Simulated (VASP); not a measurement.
# Be2SnN2 (P2_1) in VASP: single point with PBEsol

Aim: the single point of Be2SnN2 with PBEsol.

Program: VASP 6.6.1. These are calculated values, not measurements. Logs are shortened: lines on timing, memory, paths and dates and some standing lists are left out, and cuts for length are marked.

## (1) The cell of the first run

The structure is monoclinic, space group P2_1 (No. 4). The conventional cell has a = 2.927 Å, b = 9.587 Å, c = 4.768 Å, α = 90.00°, β = 90.01°, γ = 90.00°. Within 2.2 Å of Be (site symmetry 1) lie 3 N at 1.64 to 1.74 Å. Within 2.1 Å of Be (site symmetry 1) lie 3 N at 1.61 to 1.74 Å. Within 2.9 Å of Sn (site symmetry 1) lie 3 N at 2.21 to 2.29 Å and 3 Be at 2.58 to 2.61 Å. N (site symmetry 1) has 3 Be at 1.74 Å and 2 Sn at 2.29 Å within 2.3 Å. Within 2.1 Å of N (site symmetry 1) lie 3 Be at 1.61 to 1.64 Å.

## (2) Single point, PBEsol

INCAR

```
SYSTEM = Be2SnN2
ALGO = Normal
EDIFF = 1E-6
ENCUT = 600
GGA = PS
GGA_COMPAT = .False.
ISIF = 2
ISMEAR = -1
LASPH = .True.
LCHARG = .False.
LREAL = .False.
LWAVE = .False.
NBANDS = 39
NELM = 120
PREC = Accurate
SIGMA = 0.03
```

KPOINTS

```
k-points
0
Gamma
  8 2 6
  0 0 0
```

POSCAR

```
Be2SnN2
1.0
    2.8892623145      0.0000000000      0.4692109291
    0.0000000000      9.5867659516      0.0000000000
   -0.7648492710      0.0000000000      4.7059940341
Be Sn N
4 2 4
Direct
    0.4965771457      0.9725302221      0.7574245030
    0.5034228543      0.4725302221      0.2425754970
    1.0033103449      0.5178470368      0.7258015369
   -0.0033103449      0.0178470368      0.2741984631
    0.0033100726      0.6890182767      0.1503627608
    0.9966899274      0.1890182767      0.8496372392
    0.5032973197      0.5484929924     -0.0884218940
    0.4967026803      0.0484929924      1.0884218940
    0.9965493816      0.9921124720      0.6081707514
    0.0034506184      0.4921124720      0.3918292486
```

Potentials or basis: VASP PAW PBE potentials, release 64 (Be, Sn_d, N).

The run is started by

```bash
> cat potpaw_PBE.64/Be/POTCAR potpaw_PBE.64/Sn_d/POTCAR potpaw_PBE.64/N/POTCAR > POTCAR
> mpirun -np 1 vasp_std > vasp.out
```

OUTCAR:

```text
SYSTEM = Be2SnN2
   EDIFF = 1E-6
   ENCUT = 600
   GGA = PS
   ISIF = 2
   ISMEAR = -1
   LASPH = .True.
   LREAL = .False.
   NELM = 120
   PREC = Accurate

 ion  position               nearest neighbor table
   1  0.497  0.973  0.757-   9 1.64   9 1.64   8 1.74   6 2.58   6 2.58
   2  0.503  0.473  0.243-  10 1.64  10 1.64   7 1.74   5 2.58   5 2.58
   3  0.003  0.518  0.726-  10 1.61   7 1.74   7 1.74   5 2.61
   4  0.997  0.018  0.274-   9 1.61   8 1.74   8 1.74   6 2.61
   5  0.003  0.689  0.150-  10 2.21   7 2.29   7 2.29   2 2.58   2 2.58   3 2.61
   6  0.997  0.189  0.850-   9 2.21   8 2.29   8 2.29   1 2.58   1 2.58   4 2.61
   7  0.503  0.548  0.912-   3 1.74   3 1.74   2 1.74   5 2.29   5 2.29
   8  0.497  0.048  0.088-   4 1.74   4 1.74   1 1.74   6 2.29   6 2.29
   9  0.997  0.992  0.608-   4 1.61   1 1.64   1 1.64   6 2.21
  10  0.003  0.492  0.392-   3 1.61   2 1.64   2 1.64   5 2.21

  LATTYP: Found a simple monoclinic cell.
 ALAT       =     2.9271138717
 B/A-ratio  =     3.2751598919
 C/A-ratio  =     1.6288205064
 COS(beta)  =    -0.0001251344

  Lattice vectors:

 A1 = (   2.8892623145,   0.0000000000,   0.4692109291)
 A2 = (   0.0000000000,   9.5867659516,   0.0000000000)
 A3 = (  -0.7648492710,   0.0000000000,   4.7059940341)

Analysis of symmetry for initial positions (statically):
=====================================================================
 Subroutine PRICEL returns:
 Original cell was already a primitive cell.

 Routine SETGRP: Setting up the symmetry group for a
 simple monoclinic supercell.

 Subroutine GETGRP returns: Found  2 space group operations
 (whereof  1 operations were pure point group operations)
 out of a pool of  4 trial point group operations.

The static configuration has the point symmetry C_1 .
 The point group associated with its full space group is C_2 .

Analysis of symmetry for dynamics (positions and initial velocities):
=====================================================================
 Subroutine PRICEL returns:
 Original cell was already a primitive cell.

 Routine SETGRP: Setting up the symmetry group for a
 simple monoclinic supercell.

 Subroutine GETGRP returns: Found  2 space group operations
 (whereof  1 operations were pure point group operations)
 out of a pool of  4 trial point group operations.

The dynamic configuration has the point symmetry C_1 .
 The point group associated with its full space group is C_2 .

 Subroutine INISYM returns: Found  2 space group operations
 (whereof  1 operations are pure point group operations),
 and found     1 'primitive' translations

----------------------------------------------------------------------------------------

                                     Primitive cell

  volume of cell :     133.7903

  direct lattice vectors                    reciprocal lattice vectors
     2.889262314  0.000000000  0.469210929     0.337208809  0.000000000  0.054805406
     0.000000000  9.586765952  0.000000000     0.000000000  0.104310464  0.000000000
    -0.764849271  0.000000000  4.705994034    -0.033621390  0.000000000  0.207030586

  length of vectors
     2.927113872  9.586765952  4.767743099     0.341633449  0.104310464  0.209742846

  position of ions in fractional coordinates (direct lattice)
     0.496577146  0.972530222  0.757424503
     0.503422854  0.472530222  0.242575497
     0.003310345  0.517847037  0.725801537
     0.996689655  0.017847037  0.274198463
     0.003310073  0.689018277  0.150362761
     0.996689927  0.189018277  0.849637239
     0.503297320  0.548492992  0.911578106
     0.496702680  0.048492992  0.088421894
     0.996549382  0.992112472  0.608170751
     0.003450618  0.492112472  0.391829249

  ion indices of the primitive-cell ions
   primitive index   ion index
                 1           1
                 2           2
                 3           3
                 4           4
                 5           5
                 6           6
                 7           7
                 8           8
                 9           9
                10          10

----------------------------------------------------------------------------------------

 KPOINTS: k-points

Automatic generation of k-mesh.
 Grid dimensions read from file:
 generate k-points for:    8    2    6

 Generating k-lattice:

  Cartesian coordinates                     Fractional coordinates (reciprocal lattice)
     0.042151101  0.000000000  0.006850676     0.125000000  0.000000000  0.000000000
     0.000000000  0.052155232  0.000000000     0.000000000  0.500000000  0.000000000
    -0.005603565  0.000000000  0.034505098     0.000000000  0.000000000  0.166666667

  Length of vectors
     0.042704181  0.052155232  0.034957141

  Shift w.r.t. Gamma in fractional coordinates (k-lattice)
     0.000000000  0.000000000  0.000000000

 Subroutine IBZKPT returns following result:
 ===========================================

 Found     52 irreducible k-points:

 Following reciprocal coordinates:
            Coordinates               Weight
  0.000000  0.000000  0.000000      1.000000
  0.125000  0.000000  0.000000      2.000000
  0.250000  0.000000  0.000000      2.000000
  0.375000  0.000000  0.000000      2.000000
  0.500000  0.000000  0.000000      1.000000
  0.000000  0.500000  0.000000      1.000000
[... 16 lines left out ...]
  0.500000  0.500000  0.166667      2.000000
 -0.375000  0.500000  0.166667      2.000000
 [... further k-points ...]
   k-points           NKPTS =     52   k-points in BZ     NKDIM =     52   number of bands    NBANDS=     39
   number of dos      NEDOS =    301   number of ions     NIONS =     10
   total plane-waves  NPLWV =  76800
   dimension x,y,z NGX =    24 NGY =   80 NGZ =   40
   dimension x,y,z NGXF=    48 NGYF=  160 NGZF=   80
   ions per type =               4   2   4
   NGX,Y,Z   is equivalent  to a cutoff of  13.63, 13.87, 13.95 a.u.
   NGXF,Y,Z  is equivalent  to a cutoff of  27.26, 27.75, 27.90 a.u.
 SYSTEM =  Be2SnN2
   PREC   = accura    normal or accurate (medium, high low for compatibility)
   ISTART =      0    job   : 0-new  1-cont  2-samecut
   ICHARG =      2    charge: 1-file 2-atom 10-const
   ISPIN  =      1    spin polarized calculation?
   LNONCOLLINEAR =      F non collinear calculations
   LSORBIT =      F    spin-orbit coupling
   LASPH  =      T    aspherical Exc in radial PAW
   ENCUT  =  600.0 eV  44.10 Ry    6.64 a.u.   5.85 19.15  9.52*2*pi/ulx,y,z
   NELM   =    120;   NELMIN=  2; NELMDL= -5     # of ELM steps
   EDIFF  = 0.1E-05   stopping-criterion for ELM
   LREAL  =      F    real-space projection
   EDIFFG = 0.1E-04   stopping-criterion for IOM
   NSW    =      0    number of steps for IOM
   IBRION =     -1    ionic relax: 0-MD 1-quasi-New 2-CG
   NFREE  =      0    steps in history (QN), initial steepest desc. (CG)
   ISIF   =      2    stress and relaxation
   ISYM   =      2    0-nonsym 1-usesym 2-fastsym
   POTIM  = 0.5000    time-step for ionic-motion
   TEBEG  =    0.0;   TEEND  =   0.0 temperature during run
   PSTRESS=    0.0 pullay stress
   NELECT =      56.0000    total number of electrons
   NUPDOWN=      -1.0000    fix difference up-down
   EMIN   =  10.00;   EMAX   =-10.00  energy-range for DOS
   EFERMI =   0.00;   METHOD = LEGACY
   ISMEAR =    -1;   SIGMA  =   0.03  broadening in eV -4-tet -1-fermi 0-gaus
   EFERMI_NEDOS =   21; number of points for ismear=-14 and -15
   IALGO  =     38    algorithm
   IMIX   =      4    mixing-type and parameters
     AMIX     =   0.40;   BMIX     =  1.00
     AMIX_MAG =   1.60;   BMIX_MAG =  1.00
  volume/ion in A,a.u.               =      13.38        90.29
  Fermi-wavevector in a.u.,A,eV,Ry     =   1.224605  2.314168 20.404073  1.499657
  Thomas-Fermi vector in A             =   2.359673
   LORBIT       =      0    0 simple, 1 ext, 2 COOP (PROOUT), +10 PAW based schemes
   GGA     = PS    functional components
   LHFCALC =     F    Hartree Fock is set to
   AEXX    =    0.0000 exact exchange contribution
   IVDW    =     0    specifies the selected vdW correction
   LEPSILON=     F    determine dielectric tensor
   LRPA    =     F    only Hartree local field effects (RPA)
 non-spin polarized calculation
  energy-cutoff  :      600.00
  volume of cell :      133.79
 maximum number of plane-waves:      4536
   NGX = 11   NGY = 39   NGZ = 19

 number of electron      56.0000002 magnetization

 Free energy of the ion-electron system (eV)
  ---------------------------------------------------
  ext. energy  EPLUGINS =         0.00000000
  ---------------------------------------------------
  free energy    TOTEN  =       -62.97491305 eV

  energy without entropy =      -62.97489873  energy(sigma->0) =      -62.97490589

 E-fermi :   4.6971     XC(G=0):  -9.8192

 val. band max:        4.4677118513   @ k =   0.5000   0.0000   0.0000
 cond. band min:       4.8970521270   @ k =   0.5000   0.0000   0.5000
 fundamental gap:      0.4293402757
 Fermi energy:         4.6970843330

 k-point     1 :       0.0000    0.0000    0.0000
  band No.  band energies     occupation
      1     -16.8314      2.00000
      2     -16.8308      2.00000
      3     -16.4652      2.00000
      4     -16.4633      2.00000
      5     -16.4218      2.00000
      6     -16.4218      2.00000
[... 31 lines left out ...]
     38      12.7195      0.00000
     39      13.6531      0.00000

 k-point     2 :       0.1250    0.0000    0.0000
  band No.  band energies     occupation
      1     -16.7568      2.00000
      2     -16.7562      2.00000
      3     -16.4712      2.00000
      4     -16.4699      2.00000
      5     -16.4452      2.00000
      6     -16.4449      2.00000
[... 31 lines left out ...]
     38      12.4396      0.00000
     39      12.9863      0.00000

 k-point     3 :       0.2500    0.0000    0.0000
  band No.  band energies     occupation
      1     -16.5861      2.00000
      2     -16.5858      2.00000
      3     -16.5407      2.00000
      4     -16.5406      2.00000
      5     -16.4676      2.00000
      6     -16.4656      2.00000
[... 31 lines left out ...]
     38      12.3913      0.00000
     39      12.9106      0.00000

 k-point     4 :       0.3750    0.0000    0.0000
  band No.  band energies     occupation
      1     -16.6392      2.00000
      2     -16.6377      2.00000
      3     -16.5452      2.00000
      4     -16.5433      2.00000
      5     -16.4304      2.00000
      6     -16.4298      2.00000
[... 31 lines left out ...]
     38      11.3826      0.00000
     39      12.8062      0.00000
[... 754 lines left out ...]
     38      11.5876      0.00000
     39      13.2938      0.00000

 k-point    23 :       0.5000    0.5000    0.1667
  band No.  band energies     occupation
      1     -16.6747      2.00000
      2     -16.6747      2.00000
      3     -16.5736      2.00000
      4     -16.5736      2.00000
      5     -16.4237      2.00000
      6     -16.4237      2.00000
[... 31 lines left out ...]
     38      11.9990      0.00000
     39      12.4958      0.00000

 k-point    24 :      -0.3750    0.5000    0.1667
  band No.  band energies     occupation
      1     -16.6389      2.00000
      2     -16.6389      2.00000
      3     -16.5442      2.00000
      4     -16.5442      2.00000
      5     -16.4300      2.00000
      6     -16.4300      2.00000
[... 31 lines left out ...]
     38      11.5899      0.00000
     39      13.2916      0.00000

 [... further k-points ...]
[... 5 lines left out ...]
  --------------------------------------------------------------------------------------
  -------------------------------------------------------------------------------------
  Total        0.1520485      0.0157314      0.1655721      0.0000000      0.0000000      0.0011012
  in kB        1.8208251      0.1883882      1.9827739      0.0000000      0.0000000      0.0131873
  external PRESSURE =       1.3306624 kB  Pullay stress =       0.0000000 kB

 VOLUME and BASIS-vectors are now :
 -----------------------------------------------------------------------------
  energy-cutoff  :      600.00
  volume of cell :      133.79
      direct lattice vectors                 reciprocal lattice vectors
     2.889262314  0.000000000  0.469210929     0.337208809  0.000000000  0.054805406
     0.000000000  9.586765952  0.000000000     0.000000000  0.104310464  0.000000000
    -0.764849271  0.000000000  4.705994034    -0.033621390  0.000000000  0.207030586

 POSITION                                       TOTAL-FORCE (eV/Angst)
 -----------------------------------------------------------------------------------
      0.85543      9.32342      3.79743         0.001318     -0.017481     -0.004420
      1.26899      4.53004      1.37777        -0.001318     -0.017481      0.004420
     -0.54556      4.96448      3.41717        -0.000876     -0.003135      0.003445
      2.66998      0.17110      1.75803         0.000876     -0.003135     -0.003445
     -0.10544      6.60546      0.70916         0.000665      0.033719     -0.004975
      2.22985      1.81207      4.46605        -0.000665      0.033719      0.004975
      0.75694      5.25827      4.52603         0.001443      0.004949     -0.011457
      1.36747      0.46489      0.64917        -0.001443      0.004949      0.011457
      2.41413      9.51115      3.32964         0.001557     -0.018052     -0.008010
     -0.28972      4.71777      1.84557        -0.001557     -0.018052      0.008010
 -----------------------------------------------------------------------------------
    total drift:                               -0.000000     -0.001028      0.000003

  FREE ENERGIE OF THE ION-ELECTRON SYSTEM (eV)
  ---------------------------------------------------
  free  energy   TOTEN  =       -62.9749130522 eV

  energy  without entropy=      -62.9748987283  energy(sigma->0) =      -62.97490589
```

It took 8.2 min on 1 thread of Intel Xeon 8259CL, shared host; peak memory 0.45 GiB.

What came out:

- Free energy: -62.9749 eV
- Pressure: 0.1 GPa
- Largest force: 0.034 eV/Å
- Band gap on the k mesh: 0.43 eV, indirect (least direct gap 0.62 eV)

Forces on the atoms (eV/Å):
```
Be   0.001 -0.017 -0.004
Be  -0.001 -0.017  0.004
Be  -0.001 -0.003  0.003
Be   0.001 -0.003 -0.003
Sn   0.001  0.034 -0.005
Sn  -0.001  0.034  0.005
N    0.001  0.005 -0.011
N   -0.001  0.005  0.011
N    0.002 -0.018 -0.008
N   -0.002 -0.018  0.008
```

Stress tensor (GPa, compression positive):
```
0.18 0.00 0.00
0.00 0.02 0.00
0.00 0.00 0.20
```

Levels at points of the mesh, in eV from the valence-band top:
| k point | band 26 | band 27 | band 28 | band 29 | band 30 | band 31 |
| --- | --- | --- | --- | --- | --- | --- |
| (0.00, 0.00, 0.00) | -0.74 | -0.65 | -0.60 | 2.44 | 2.62 | 3.06 |
| (0.50, 0.00, 0.00) | -2.28 | -1.05 | 0.00 | 0.78 | 1.60 | 3.93 |
| (0.00, 0.50, 0.00) | -0.75 | -0.62 | -0.62 | 2.45 | 2.45 | 4.43 |
| (0.50, 0.50, 0.00) | -2.52 | -0.37 | -0.37 | 1.25 | 1.25 | 4.16 |
| (0.00, 0.00, 0.50) | -1.67 | -1.57 | -1.57 | 1.58 | 2.38 | 4.14 |
| (0.50, 0.00, 0.50) | -1.73 | -0.93 | -0.19 | 0.43 | 1.55 | 2.92 |
| (0.00, 0.50, 0.50) | -1.57 | -1.51 | -1.51 | 1.46 | 1.46 | 4.88 |
| (0.50, 0.50, 0.50) | -1.76 | -0.72 | -0.72 | 0.98 | 0.98 | 3.55 |

Caveat: the PAW data sets were made with another functional, which shifts forces and pressure a little; spin-orbit coupling is left out, which moves the levels of the heavy elements.
